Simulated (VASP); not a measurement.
# BP (F-43m) in VASP: single point with r2SCAN

Aim: the single point of BP with r2SCAN.

Program: VASP 6.6.1. These are calculated values, not measurements. Logs are shortened: lines on timing, memory, paths and dates and some standing lists are left out, and cuts for length are marked.

### 1 The cell of the first run

Symmetry: F-43m, No. 216, cubic system. The conventional cell has a = 4.491 Å, b = 4.491 Å, c = 4.491 Å, α = 90.00°, β = 90.00°, γ = 90.00°. Within 2.6 Å of B (site symmetry -43m) lie 4 P at 1.94 Å. P (site symmetry -43m) has 4 B at 1.94 Å within 2.6 Å.

### 2 Single point, r2SCAN (strained cell)

Contents of POSCAR:

```
BP
1.0
    0.0000000000      2.2455654329      2.2455654329
    2.2455654329      0.0000000000      2.2455654329
    2.2455654329      2.2455654329      0.0000000000
B P
1 1
Direct
    0.0000000000      0.0000000000      0.0000000000
    0.2500000000      0.2500000000      0.2500000000
```

Contents of INCAR.step1:

```
SYSTEM = BP
ALGO = Normal ; EDIFF = 1E-5
ENCUT = 550 ; GGA = PE
GGA_COMPAT = .FALSE. ; ISMEAR = 0
LASPH = .TRUE. ; LCHARG = .FALSE.
LREAL = .FALSE. ; LWAVE = .TRUE.
NBANDS = 11 ; NELM = 120
PREC = Accurate ; SIGMA = 0.02
```

Contents of INCAR.step2:

```
SYSTEM = BP
ALGO = Normal ; EDIFF = 1E-6
ENCUT = 550 ; GGA_COMPAT = .FALSE.
ISIF = 2 ; ISMEAR = 0
ISTART = 1 ; LASPH = .TRUE.
LCHARG = .FALSE. ; LMIXTAU = .TRUE.
LREAL = .FALSE. ; LWAVE = .FALSE.
METAGGA = R2SCAN ; NBANDS = 11
NELM = 120 ; PREC = Accurate
SIGMA = 0.02
```

Contents of KPOINTS:

```
k-points
0
G
  10 10 10
  0 0 0
```

Potentials or basis: VASP PAW PBE potentials, release 64 (B, P).

Launch:

```sh
> cat potpaw_PBE.64/B/POTCAR potpaw_PBE.64/P/POTCAR > POTCAR
> cp INCAR.step1 INCAR
> mpirun -np 1 vasp_std > vasp.out
> cp INCAR.step2 INCAR
> mpirun -np 1 vasp_std > vasp.out
```

OUTCAR:

```text
SYSTEM = BP
   EDIFF = 1E-6
   ENCUT = 550
   ISIF = 2
   ISMEAR = 0
   ISTART = 1
   LASPH = .TRUE.
   LREAL = .FALSE.
   METAGGA = R2SCAN
   NELM = 120
   PREC = Accurate

 ion  position               nearest neighbor table
   1  0.000  0.000  0.000-   2 1.94   2 1.94   2 1.94   2 1.94
   2  0.250  0.250  0.250-   1 1.94   1 1.94   1 1.94   1 1.94

  LATTYP: Found a face centered cubic cell.
 ALAT       =     4.4911308658

  Lattice vectors:

 A1 = (   0.0000000000,   2.2455654329,   2.2455654329)
 A2 = (   2.2455654329,   0.0000000000,   2.2455654329)
 A3 = (   2.2455654329,   2.2455654329,   0.0000000000)

Analysis of symmetry for initial positions (statically):
=====================================================================
 Subroutine PRICEL returns:
 Original cell was already a primitive cell.

 Routine SETGRP: Setting up the symmetry group for a
 face centered cubic supercell.

 Subroutine GETGRP returns: Found 24 space group operations
 (whereof 24 operations were pure point group operations)
 out of a pool of 48 trial point group operations.

The static configuration has the point symmetry T_d .

Analysis of symmetry for dynamics (positions and initial velocities):
=====================================================================
 Subroutine PRICEL returns:
 Original cell was already a primitive cell.

 Routine SETGRP: Setting up the symmetry group for a
 face centered cubic supercell.

 Subroutine GETGRP returns: Found 24 space group operations
 (whereof 24 operations were pure point group operations)
 out of a pool of 48 trial point group operations.

The dynamic configuration has the point symmetry T_d .

 Subroutine INISYM returns: Found 24 space group operations
 (whereof 24 operations are pure point group operations),
 and found     1 'primitive' translations

----------------------------------------------------------------------------------------

                                     Primitive cell

  volume of cell :      22.6468

  direct lattice vectors                    reciprocal lattice vectors
     0.000000000  2.245565433  2.245565433    -0.222661069  0.222661069  0.222661069
     2.245565433  0.000000000  2.245565433     0.222661069 -0.222661069  0.222661069
     2.245565433  2.245565433  0.000000000     0.222661069  0.222661069 -0.222661069

  length of vectors
     3.175709090  3.175709090  3.175709090     0.385660285  0.385660285  0.385660285

  position of ions in fractional coordinates (direct lattice)
     0.000000000  0.000000000  0.000000000
     0.250000000  0.250000000  0.250000000

  ion indices of the primitive-cell ions
   primitive index   ion index
                 1           1
                 2           2

----------------------------------------------------------------------------------------

 KPOINTS: k-points

Automatic generation of k-mesh.
 Grid dimensions read from file:
 generate k-points for:   10   10   10

 Generating k-lattice:

  Cartesian coordinates                     Fractional coordinates (reciprocal lattice)
    -0.022266107  0.022266107  0.022266107     0.100000000  0.000000000  0.000000000
     0.022266107 -0.022266107  0.022266107     0.000000000  0.100000000  0.000000000
     0.022266107  0.022266107 -0.022266107     0.000000000  0.000000000  0.100000000

  Length of vectors
     0.038566028  0.038566028  0.038566028

  Shift w.r.t. Gamma in fractional coordinates (k-lattice)
     0.000000000  0.000000000  0.000000000

 Subroutine IBZKPT returns following result:
 ===========================================

 Found     47 irreducible k-points:

 Following reciprocal coordinates:
            Coordinates               Weight
  0.000000  0.000000  0.000000      1.000000
  0.100000  0.000000  0.000000      8.000000
  0.200000  0.000000  0.000000      8.000000
  0.300000  0.000000  0.000000      8.000000
  0.400000  0.000000  0.000000      8.000000
  0.500000  0.000000  0.000000      4.000000
[... 16 lines left out ...]
  0.300000  0.300000  0.000000      6.000000
  0.400000  0.300000  0.000000     24.000000
 [... further k-points ...]
   k-points           NKPTS =     47   k-points in BZ     NKDIM =     47   number of bands    NBANDS=     11
   number of dos      NEDOS =    301   number of ions     NIONS =      2
   total plane-waves  NPLWV =  13824
   dimension x,y,z NGX =    24 NGY =   24 NGZ =   24
   dimension x,y,z NGXF=    48 NGYF=   48 NGZF=   48
   ions per type =               1   1
   NGX,Y,Z   is equivalent  to a cutoff of  12.56, 12.56, 12.56 a.u.
   NGXF,Y,Z  is equivalent  to a cutoff of  25.13, 25.13, 25.13 a.u.
 SYSTEM =  BP
   PREC   = accura    normal or accurate (medium, high low for compatibility)
   ISTART =      1    job   : 0-new  1-cont  2-samecut
   ICHARG =      0    charge: 1-file 2-atom 10-const
   ISPIN  =      1    spin polarized calculation?
   LNONCOLLINEAR =      F non collinear calculations
   LSORBIT =      F    spin-orbit coupling
   LASPH  =      T    aspherical Exc in radial PAW
   ENCUT  =  550.0 eV  40.42 Ry    6.36 a.u.   6.07  6.07  6.07*2*pi/ulx,y,z
   NELM   =    120;   NELMIN=  2; NELMDL=  0     # of ELM steps
   EDIFF  = 0.1E-05   stopping-criterion for ELM
   LREAL  =      F    real-space projection
   EDIFFG = 0.1E-04   stopping-criterion for IOM
   NSW    =      0    number of steps for IOM
   IBRION =     -1    ionic relax: 0-MD 1-quasi-New 2-CG
   NFREE  =      0    steps in history (QN), initial steepest desc. (CG)
   ISIF   =      2    stress and relaxation
   ISYM   =      2    0-nonsym 1-usesym 2-fastsym
   POTIM  = 0.5000    time-step for ionic-motion
   TEBEG  =    0.0;   TEEND  =   0.0 temperature during run
   PSTRESS=    0.0 pullay stress
   NELECT =       8.0000    total number of electrons
   NUPDOWN=      -1.0000    fix difference up-down
   EMIN   =  10.00;   EMAX   =-10.00  energy-range for DOS
   EFERMI =   0.00;   METHOD = LEGACY
   ISMEAR =     0;   SIGMA  =   0.02  broadening in eV -4-tet -1-fermi 0-gaus
   EFERMI_NEDOS =   21; number of points for ismear=-14 and -15
   IALGO  =     38    algorithm
   IMIX   =      4    mixing-type and parameters
     AMIX     =   0.40;   BMIX     =  1.00
     AMIX_MAG =   1.60;   BMIX_MAG =  1.00
  volume/ion in A,a.u.               =      11.32        76.41
  Fermi-wavevector in a.u.,A,eV,Ry     =   1.157273  2.186929 18.222018  1.339281
  Thomas-Fermi vector in A             =   2.293886
   LORBIT       =      0    0 simple, 1 ext, 2 COOP (PROOUT), +10 PAW based schemes
   METAGGA = R2SCAN    functional components
   LHFCALC =     F    Hartree Fock is set to
   AEXX    =    0.0000 exact exchange contribution
   IVDW    =     0    specifies the selected vdW correction
   LEPSILON=     F    determine dielectric tensor
   LRPA    =     F    only Hartree local field effects (RPA)
 non-spin polarized calculation
 Gauss-broadening in eV      SIGMA  =   0.02
  energy-cutoff  :      550.00
  volume of cell :       22.65
 maximum number of plane-waves:       678
   NGX = 13   NGY = 13   NGZ = 13

 number of electron       8.0000001 magnetization

 Free energy of the ion-electron system (eV)
  ---------------------------------------------------
  ext. energy  EPLUGINS =         0.00000000
  ---------------------------------------------------
  free energy    TOTEN  =       -17.30267974 eV

  energy without entropy =      -17.30267974  energy(sigma->0) =      -17.30267974

 E-fermi :   7.9372     XC(G=0): -11.6425

 val. band max:        7.7638105025   @ k =   0.0000   0.0000   0.0000
 cond. band min:       9.1686557739   @ k =   0.4000   0.4000   0.0000
 fundamental gap:      1.4048452714
 Fermi energy:         7.9371745951

 k-point     1 :       0.0000    0.0000    0.0000
  band No.  band energies     occupation
      1      -8.7859      2.00000
      2       7.7638      2.00000
      3       7.7638      2.00000
      4       7.7638      2.00000
      5      11.4535      0.00000
      6      11.4535      0.00000
      7      11.4535      0.00000
      8      16.2792      0.00000
      9      20.4099      0.00000
     10      20.4993      0.00000
     11      20.4993      0.00000

 k-point     2 :       0.1000    0.0000    0.0000
  band No.  band energies     occupation
      1      -8.5917      2.00000
      2       6.3698      2.00000
      3       7.4437      2.00000
      4       7.4437      2.00000
      5      11.8994      0.00000
      6      11.8994      0.00000
      7      11.9758      0.00000
      8      16.7876      0.00000
      9      19.8059      0.00000
     10      19.8059      0.00000
     11      21.0177      0.00000

 k-point     3 :       0.2000    0.0000    0.0000
  band No.  band energies     occupation
      1      -8.0162      2.00000
      2       3.8583      2.00000
      3       6.8375      2.00000
      4       6.8375      2.00000
      5      12.2827      0.00000
      6      12.6783      0.00000
      7      12.6783      0.00000
      8      17.9401      0.00000
      9      19.1966      0.00000
     10      19.1966      0.00000
     11      21.8856      0.00000

 k-point     4 :       0.3000    0.0000    0.0000
  band No.  band energies     occupation
      1      -7.0897      2.00000
      2       1.3214      2.00000
      3       6.3080      2.00000
      4       6.3080      2.00000
      5      12.2384      0.00000
      6      13.0080      0.00000
      7      13.0080      0.00000
      8      18.7799      0.00000
      9      19.8721      0.00000
     10      19.8721      0.00000
     11      22.1773      0.00000
[... 239 lines left out ...]
 k-point    22 :      -0.2000    0.2000    0.0000
  band No.  band energies     occupation
      1      -6.7745      2.00000
      2       2.1472      2.00000
      3       3.2622      2.00000
      4       6.4169      2.00000
      5      12.6887      0.00000
      6      13.5371      0.00000
      7      14.7381      0.00000
      8      16.9762      0.00000
      9      17.7697      0.00000
     10      22.5675      0.00000
     11      25.0465      0.00000

 k-point    23 :       0.3000    0.3000    0.0000
  band No.  band energies     occupation
      1      -6.5015      2.00000
      2       2.6164      2.00000
      3       4.2681      2.00000
      4       4.2681      2.00000
      5       9.4808      0.00000
      6      12.0010      0.00000
      7      17.4621      0.00000
      8      17.4621      0.00000
      9      22.2000      0.00000
     10      22.9542      0.00000
     11      25.8430      0.00000

 k-point    24 :       0.4000    0.3000    0.0000
  band No.  band energies     occupation
      1      -5.6046      2.00000
      2       1.1713      2.00000
      3       3.3858      2.00000
      4       3.9494      2.00000
      5       9.7825      0.00000
      6      11.7054      0.00000
      7      18.1208      0.00000
      8      18.1648      0.00000
      9      23.1981      0.00000
     10      23.9793      0.00000
     11      26.3902      0.00000

 [... further k-points ...]

------------------------ aborting loop because EDIFF is reached ----------------------------------------

  FORCE on cell =-STRESS in cart. coord.  units (eV):
  Direction    XX          YY          ZZ          XY          YZ          ZX
  --------------------------------------------------------------------------------------
  -------------------------------------------------------------------------------------
  Total        0.6872913      0.6872913      0.6872913      0.0000000      0.0000000      0.0000000
  in kB       48.6232869     48.6232869     48.6232869      0.0000000      0.0000000      0.0000000
  external PRESSURE =      48.6232869 kB  Pullay stress =       0.0000000 kB

 VOLUME and BASIS-vectors are now :
 -----------------------------------------------------------------------------
  energy-cutoff  :      550.00
  volume of cell :       22.65
      direct lattice vectors                 reciprocal lattice vectors
     0.000000000  2.245565433  2.245565433    -0.222661069  0.222661069  0.222661069
     2.245565433  0.000000000  2.245565433     0.222661069 -0.222661069  0.222661069
     2.245565433  2.245565433  0.000000000     0.222661069  0.222661069 -0.222661069

 POSITION                                       TOTAL-FORCE (eV/Angst)
 -----------------------------------------------------------------------------------
      0.00000      0.00000      0.00000        -0.000000     -0.000000     -0.000000
      1.12278      1.12278      1.12278         0.000000      0.000000      0.000000
 -----------------------------------------------------------------------------------
    total drift:                                0.000000      0.000000      0.000000

  FREE ENERGIE OF THE ION-ELECTRON SYSTEM (eV)
  ---------------------------------------------------
  free  energy   TOTEN  =       -17.3026797388 eV

  energy  without entropy=      -17.3026797388  energy(sigma->0) =      -17.30267974
```

It took 51 s on 1 thread of Intel Xeon 8481C, shared host; peak memory 0.14 GiB.

What came out:

| Property | Result |
| --- | --- |
| Free energy | -17.3027 eV |
| Pressure | 4.9 GPa |
| Band gap on the k mesh | 1.40 eV (least direct gap 3.69 eV) |

Caveat: the cell differs from its parent crystal (strained cell); the cell stands under pressure; the PAW data sets were made with another functional, which shifts forces and pressure a little.
